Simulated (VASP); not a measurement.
# GaSi6P in VASP: notebook

GaSi6P is run at these levels: PBEsol; tasks: single point.

Program: VASP 6.6.1. These are calculated values, not measurements. Logs are shortened: lines on timing, memory, paths and dates and some standing lists are left out, and cuts for length are marked.

### 1 The cell of the first run

Symmetry: Pmm2, No. 25, orthorhombic system. The conventional cell has a = 3.842 Å, b = 7.691 Å, c = 5.433 Å, α = 90.00°, β = 90.00°, γ = 90.00°. Si (site symmetry m) has 1 P at 2.31 Å and 3 Si at 2.35 to 2.39 Å within 3.0 Å. Within 3.1 Å of Si (site symmetry mm2) lie 4 Si at 2.35 to 2.39 Å. Within 3.1 Å of Si (site symmetry m) lie 3 Si at 2.33 to 2.35 Å and 1 Ga at 2.38 Å. Si (site symmetry mm2) has 4 Si at 2.33 to 2.35 Å within 3.1 Å. P (site symmetry mm2) has 2 Si at 2.31 Å and 2 Ga at 2.38 Å within 3.0 Å. Within 3.1 Å of Ga (site symmetry mm2) lie 2 P at 2.38 Å and 2 Si at 2.38 Å.

### 2 Single point, PBEsol

INCAR

```
  PREC = Accurate
  ENCUT = 400
  EDIFF = 1E-6
  ISMEAR = -1
  SIGMA = 0.05
  LREAL = F
  LASPH = T
  NELM = 120
  ALGO = Normal
  ISIF = 2
  LWAVE = F
  LCHARG = F
  GGA = PS
  NBANDS = 31
  GGA_COMPAT = F
```

KPOINTS

```
Automatic mesh
0
Gamma
  6 4 3
```

POSCAR

```
GaSi6P
1.0
    2.7163950000     -2.7163950000      0.0000000000
    0.0000000000      0.0000000000      5.4327900000
   -5.4382761242     -5.4382761242      0.0000000000
Si P Ga
6 1 1
Direct
    0.0000000000      0.9997670000      0.0001330000
    0.0000000000      0.9997670000      0.4995270000
    0.0000000000      0.2614280000      0.2498300000
    0.5000000000      0.7511190000      0.5005740000
    0.5000000000      0.5120060000      0.2498260000
    0.5000000000      0.7511190000      0.9990780000
    0.0000000000      0.2333800000      0.7498300000
    0.5000000000      0.4914150000      0.7498260000
```

Potentials or basis: VASP PAW PBE potentials, release 64 (Si, P, Ga_d).

The run is started by

```bash
$ cat potpaw_PBE.64/Si/POTCAR potpaw_PBE.64/P/POTCAR potpaw_PBE.64/Ga_d/POTCAR > POTCAR
$ mpirun -np 1 vasp_std > vasp.out
```

OUTCAR:

```text
PREC = Accurate
   ENCUT = 400
   EDIFF = 1E-6
   ISMEAR = -1
   LREAL = F
   LASPH = T
   NELM = 120
   ISIF = 2
   GGA = PS

 ion  position               nearest neighbor table
   1  0.000  1.000  0.000-   7 2.31   6 2.35   6 2.35   3 2.39
   2  0.000  1.000  0.500-   7 2.31   4 2.35   4 2.35   3 2.39
   3  0.000  0.261  0.250-   5 2.35   5 2.35   2 2.39   1 2.39
   4  0.500  0.751  0.501-   5 2.33   2 2.35   2 2.35   8 2.38
   5  0.500  0.512  0.250-   4 2.33   6 2.33   3 2.35   3 2.35
   6  0.500  0.751  0.999-   5 2.33   1 2.35   1 2.35   8 2.38
   7  0.000  0.233  0.750-   1 2.31   2 2.31   8 2.38   8 2.38
   8  0.500  0.491  0.750-   7 2.38   7 2.38   4 2.38   6 2.38

  LATTYP: Found a simple orthorhombic cell.
 ALAT       =     3.8415626498
 B/A-ratio  =     1.4142135624
 C/A-ratio  =     2.0020196342

  Lattice vectors:

 A1 = (   2.7163950000,  -2.7163950000,   0.0000000000)
 A2 = (   0.0000000000,   0.0000000000,   5.4327900000)
 A3 = (  -5.4382761242,  -5.4382761242,   0.0000000000)

Analysis of symmetry for initial positions (statically):
=====================================================================
 Subroutine PRICEL returns:
 Original cell was already a primitive cell.

 Routine SETGRP: Setting up the symmetry group for a
 simple orthorhombic supercell.

 Subroutine GETGRP returns: Found  4 space group operations
 (whereof  2 operations were pure point group operations)
 out of a pool of  8 trial point group operations.

The static configuration has the point symmetry C_1h.
 The point group associated with its full space group is C_2v.

Analysis of symmetry for dynamics (positions and initial velocities):
=====================================================================
 Subroutine PRICEL returns:
 Original cell was already a primitive cell.

 Routine SETGRP: Setting up the symmetry group for a
 simple orthorhombic supercell.

 Subroutine GETGRP returns: Found  4 space group operations
 (whereof  2 operations were pure point group operations)
 out of a pool of  8 trial point group operations.

The dynamic configuration has the point symmetry C_1h.
 The point group associated with its full space group is C_2v.

 Subroutine INISYM returns: Found  4 space group operations
 (whereof  2 operations are pure point group operations),
 and found     1 'primitive' translations

----------------------------------------------------------------------------------------

[... 108 lines left out ...]
   NFREE  =      0    steps in history (QN), initial steepest desc. (CG)
   ISIF   =      2    stress and relaxation
   ISYM   =      2    0-nonsym 1-usesym 2-fastsym
   POTIM  = 0.5000    time-step for ionic-motion
   TEBEG  =    0.0;   TEEND  =   0.0 temperature during run
   PSTRESS=    0.0 pullay stress
   NELECT =      42.0000    total number of electrons
   NUPDOWN=      -1.0000    fix difference up-down
   EMIN   =  10.00;   EMAX   =-10.00  energy-range for DOS
   EFERMI =   0.00;   METHOD = LEGACY
   ISMEAR =    -1;   SIGMA  =   0.05  broadening in eV -4-tet -1-fermi 0-gaus
   EFERMI_NEDOS =   21; number of points for ismear=-14 and -15
   IALGO  =     38    algorithm
   IMIX   =      4    mixing-type and parameters
     AMIX     =   0.40;   BMIX     =  1.00
     AMIX_MAG =   1.60;   BMIX_MAG =  1.00
  volume/ion in A,a.u.               =      20.06       135.40
  Fermi-wavevector in a.u.,A,eV,Ry     =   1.047102  1.978735 14.917729  1.096422
  Thomas-Fermi vector in A             =   2.181968
   LORBIT       =      0    0 simple, 1 ext, 2 COOP (PROOUT), +10 PAW based schemes
   GGA     = PS    functional components
   LHFCALC =     F    Hartree Fock is set to
   AEXX    =    0.0000 exact exchange contribution
   IVDW    =     0    specifies the selected vdW correction
   LEPSILON=     F    determine dielectric tensor
   LRPA    =     F    only Hartree local field effects (RPA)
 non-spin polarized calculation
  energy-cutoff  :      400.00
  volume of cell :      160.51
 maximum number of plane-waves:      2949
 NGX is ok and might be reduce to    28
   NGX = 13   NGY = 17   NGZ = 25

 number of electron      42.0000014 magnetization

 Free energy of the ion-electron system (eV)
  ---------------------------------------------------
  ext. energy  EPLUGINS =         0.00000000
  ---------------------------------------------------
  free energy    TOTEN  =       -44.03335412 eV

  energy without entropy =      -44.03265327  energy(sigma->0) =      -44.03300369

 E-fermi :   5.8610     XC(G=0):  -9.6776

 val. band max:        5.6924927781   @ k =   0.0000   0.0000   0.0000
 cond. band min:       6.0461900530   @ k =   0.5000   0.0000   0.0000
 fundamental gap:      0.3536972749
 Fermi energy:         5.8609854162

 k-point     1 :       0.0000    0.0000    0.0000
  band No.  band energies     occupation
      1      -9.0283      2.00000
      2      -8.9832      2.00000
      3      -8.9573      2.00000
      4      -8.9047      2.00000
      5      -8.8928      2.00000
      6      -6.9607      2.00000
[... 805 lines left out ...]
     30       9.5356      0.00000
     31      10.7088      0.00000

------------------------ aborting loop because EDIFF is reached ----------------------------------------

  FORCE on cell =-STRESS in cart. coord.  units (eV):
  Direction    XX          YY          ZZ          XY          YZ          ZX
  --------------------------------------------------------------------------------------
  -------------------------------------------------------------------------------------
  Total       -0.0125884     -0.0125884     -0.1903065      0.0118514      0.0000000      0.0000000
  in kB       -0.1256529     -0.1256529     -1.8995775      0.1182966      0.0000000      0.0000000
  external PRESSURE =      -0.7169611 kB  Pullay stress =       0.0000000 kB

 VOLUME and BASIS-vectors are now :
 -----------------------------------------------------------------------------
  energy-cutoff  :      400.00
  volume of cell :      160.51
      direct lattice vectors                 reciprocal lattice vectors
     2.716395000 -2.716395000  0.000000000     0.184067487 -0.184067487  0.000000000
     0.000000000  0.000000000  5.432790000     0.000000000  0.000000000  0.184067487
    -5.438276124 -5.438276124  0.000000000    -0.091940900 -0.091940900  0.000000000

 POSITION                                       TOTAL-FORCE (eV/Angst)
 -----------------------------------------------------------------------------------
     -0.00072     -0.00072      5.43152         0.001004      0.001004      0.004305
     -2.71657     -2.71657      5.43152        -0.001004     -0.001004      0.004305
     -1.35864     -1.35864      1.42028        -0.000000      0.000000     -0.002055
     -1.36406     -4.08046      4.08067        -0.007738     -0.007738     -0.005938
     -0.00043     -2.71682      2.78162        -0.000000      0.000000     -0.002709
     -4.07506     -6.79146      4.08067         0.007738      0.007738     -0.005938
     -4.07778     -4.07778      1.26790        -0.000000      0.000000      0.004837
     -2.71956     -5.43596      2.66975         0.000000     -0.000000      0.003194
 -----------------------------------------------------------------------------------
    total drift:                               -0.009081     -0.009081      0.000137

  FREE ENERGIE OF THE ION-ELECTRON SYSTEM (eV)
  ---------------------------------------------------
  free  energy   TOTEN  =       -44.0333541158 eV

  energy  without entropy=      -44.0326532669  energy(sigma->0) =      -44.03300369
```

stdout:

```text
POSCAR found type information on POSCAR SiP Ga
 POSCAR found :  3 types and       8 ions
 scaLAPACK will be used
 -----------------------------------------------------------------------------
|                                                                             |
|                                                                             |
|     You enforced a specific xc type in the INCAR file but a different       |
|     I HOPE YOU KNOW WHAT YOU ARE DOING!                                     |
|                                                                             |
 -----------------------------------------------------------------------------

 LDA part: xc-table for (Slater+PW92), standard interpolation
 POSCAR, INCAR and KPOINTS ok, starting setup
 FFT: planning ... GRIDC
 FFT: planning ... GRID_SOFT
 FFT: planning ... GRID
 WAVECAR not read
 entering main loop
```

Run time: 2.4 min. Hardware: 1 thread of Intel Xeon 8481C, shared host; peak memory 0.25 GiB.

What came out:

| Item | Value |
| --- | --- |
| Free energy | -44.0334 eV |
| Pressure | -0.1 GPa |
| Largest force | 0.012 eV/Å |
| Band gap on the k mesh | 0.35 eV (least direct gap 0.41 eV) |

Forces in eV/Å, atoms in the order of the input:
```
Si   0.001  0.001  0.004
Si  -0.001 -0.001  0.004
Si   0.000  0.000 -0.002
Si  -0.008 -0.008 -0.006
Si   0.000  0.000 -0.003
Si   0.008  0.008 -0.006
P    0.000  0.000  0.005
Ga   0.000  0.000  0.003
```

Caveat: the PAW data sets were made with another functional, which shifts forces and pressure a little. A k mesh can miss the band edges.

### 3 Single point, PBEsol

INCAR

```
SYSTEM = GaSi6P
ALGO = Normal
EDIFF = 1E-6
ENCUT = 400
GGA = PS
GGA_COMPAT = .False.
ISIF = 2
ISMEAR = -1
LASPH = .True.
LCHARG = .False.
LREAL = .False.
LWAVE = .False.
NBANDS = 31
NELM = 120
PREC = Accurate
SIGMA = 0.05
```

KPOINTS

```
k-points
0
Gamma
  6 4 3
  0 0 0
```

POSCAR

```
GaSi6P
1.0
    2.7163950000     -2.7163950000      0.0000000000
    0.0000000000      0.0000000000      5.4327900000
   -5.4352830000     -5.4352830000      0.0000000000
Si P Ga
6 1 1
Direct
    0.0000000000      0.0000000000      0.0000000000
    0.0000000000      0.0000000000      0.4997710000
    0.0000000000      0.2500000000      0.2498850000
    0.5000000000      0.7500000000      0.4997710000
    0.5000000000      0.5000000000      0.2498850000
    0.5000000000      0.7500000000      0.0000000000
    0.0000000000      0.2500000000      0.7496560000
    0.5000000000      0.5000000000      0.7496560000
```

Potentials or basis: VASP PAW PBE potentials, release 64 (Si, P, Ga_d).

The run is started by

```bash
$ cat potpaw_PBE.64/Si/POTCAR potpaw_PBE.64/P/POTCAR potpaw_PBE.64/Ga_d/POTCAR > POTCAR
$ mpirun -np 1 vasp_std > vasp.out
```

It took 2.6 min on 1 thread of Intel Xeon 8481C, shared host; peak memory 0.26 GiB.

Results (log left out):

* Free energy: -43.9719 eV
* Pressure: 0.0 GPa
* Largest force: 0.854 eV/Å
* Band gap on the k mesh: 0.26 eV (least direct gap 0.34 eV)

Forces on the atoms (eV/Å):
```
Si   0.249  0.249  0.006
Si  -0.239 -0.239 -0.002
Si   0.001  0.001  0.371
Si   0.149  0.149  0.059
Si   0.000  0.000  0.389
Si  -0.134 -0.134  0.046
P   -0.011 -0.011 -0.854
Ga  -0.014 -0.014 -0.016
```

Stress tensor (GPa, compression positive):
```
 0.11 -0.26  0.00
-0.26  0.11  0.00
 0.00  0.00 -0.29
```

Levels at points of the mesh, in eV from the valence-band top:
```csv
k point,band 19,band 20,band 21,band 22,band 23,band 24
"(0.00, 0.00, 0.00)",-0.26,-0.25,0.00,0.34,0.56,2.12
"(0.50, 0.00, 0.00)",-2.83,-2.14,-0.76,0.26,0.53,0.61
"(0.00, 0.50, 0.00)",-1.48,-1.39,-0.99,0.45,1.06,1.30
"(0.50, 0.50, 0.00)",-1.72,-1.21,-0.63,0.63,1.69,2.85
```

Caveat: the PAW data sets were made with another functional, which shifts forces and pressure a little.
